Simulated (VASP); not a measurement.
Crystal: Si4Ru.

```
Si Ru
1.0
     4.14119    0.00000    0.00000
     0.00000    4.14119    0.00000
     0.00000    0.00000    5.17321
Si Ru
4 1
Direct
  0.50000 0.50000 0.84857
  0.50000 0.50000 0.15143
  0.00000 0.00000 0.33517
  0.00000 0.00000 0.66483
  0.50000 0.50000 0.50000
```

The cell was generated, and may not be a known phase.

```yaml
Program: VASP 6.6.1
Task: relaxation of cell and atoms
Functional: PBE
Potentials_or_basis: VASP PAW PBE potentials, release 64 (Si, Ru_pv)
Cutoff: 600 eV
k_mesh: 4 × 4 × 4
Occupations: gaussian, width 0.1 eV
Spin: no spin polarisation
```

At the start: pressure 76.6 GPa; volume 17.74 Å³/atom.

Question: Where does the relaxation end?

Answer: Over 36 steps the energy falls by 3766.0 meV/atom and the volume is 16.40 Å³/atom (-7.5 %); space group P4/mmm (No. 123, to 0.1 Å) before and after.

The path:
| step | energy change (eV) | largest force (eV/Å) | pressure (GPa) | volume (Å³) |
| --- | --- | --- | --- | --- |
| 1 | 0.0000 | 20.1998 | 76.61 | 88.72 |
| 2 | -5.2398 | 2.3241 | -24.38 | 178.40 |
| 3 | -8.0388 | 17.5426 | 13.31 | 129.24 |
| 4 | -9.4671 | 11.9714 | 2.40 | 147.84 |
| 5 | -8.7363 | 9.0945 | -5.52 | 161.13 |
| 6 | -8.9534 | 9.5771 | -4.05 | 159.02 |
| 7 | -8.7942 | 0.8548 | -33.93 | 145.83 |
| 8 | -11.3751 | 1.1869 | -20.89 | 154.07 |
| 9 | -15.9071 | 0.1889 | -19.11 | 115.53 |
| 10 | -17.2672 | 1.4272 | -9.04 | 95.22 |
| 11 | -17.2809 | 1.7280 | -6.41 | 92.62 |
| 12 | -18.0066 | 1.7366 | -1.92 | 90.72 |
| 13 | -18.0141 | 1.7205 | -1.20 | 90.51 |
| 14 | -18.1960 | 1.7196 | -1.08 | 89.48 |
| 15 | -18.6588 | 1.0015 | 0.19 | 86.40 |
| 16 | -16.6742 | 12.2298 | 16.04 | 80.45 |
| 17 | -18.6786 | 0.8597 | 0.76 | 85.94 |
| 18 | -18.6529 | 1.2692 | 3.50 | 83.76 |
| 19 | -18.7226 | 0.8865 | 1.68 | 85.08 |
| 20 | -18.7799 | 0.3882 | -3.07 | 85.75 |
| 21 | -18.7988 | 0.0218 | -1.44 | 85.52 |
| 22 | -18.7988 | 0.0072 | -1.38 | 85.51 |
| 23 | -18.8058 | 0.0978 | -0.31 | 84.40 |
| 24 | -18.8066 | 0.1427 | 0.22 | 83.91 |
| 25 | -18.8106 | 0.1859 | 0.00 | 83.61 |
| 26 | -18.8228 | 0.2674 | -0.54 | 82.71 |
| 27 | -18.7977 | 0.1625 | -0.74 | 80.87 |
| 28 | -18.8254 | 0.2580 | -0.65 | 82.33 |
| 29 | -18.8272 | 0.2039 | -0.43 | 82.05 |
| 30 | -18.8280 | 0.1511 | -0.20 | 81.80 |
| 31 | -18.8280 | 0.1342 | -0.13 | 81.72 |
| 32 | -18.8288 | 0.1137 | -0.02 | 81.74 |
| 33 | -18.8296 | 0.0702 | 0.19 | 81.78 |
| 34 | -18.8296 | 0.0629 | 0.24 | 81.78 |
| 35 | -18.8299 | 0.0520 | 0.11 | 81.87 |
| 36 | -18.8301 | 0.0321 | -0.10 | 82.02 |

Final structure:
```
Si Ru
1.0
     2.92844    0.00000    0.00000
     0.00000    2.92844    0.00000
     0.00000    0.00000    9.56469
Si Ru
4 1
Direct
  0.50000 0.50000 0.73590
  0.50000 0.50000 0.26410
  0.00000 0.00000 0.11907
  0.00000 0.00000 0.88093
  0.50000 0.50000 0.50000
```

Caveat: the k points lie up to 0.54 Å⁻¹ apart in the final cell, too coarse for converged energies and pressures of a metal; a cell axis changed by over 15 % at a fixed basis, so the end point is rough.

Timing: the PBE cell relaxation behind this (5 atoms in its input) needed 13 min (wall time) on one MPI rank of AMD EPYC 9R45 (Zen 5). Command: `mpirun -np 1 vasp_std > vasp.out`. The host was shared, so the time is rough.
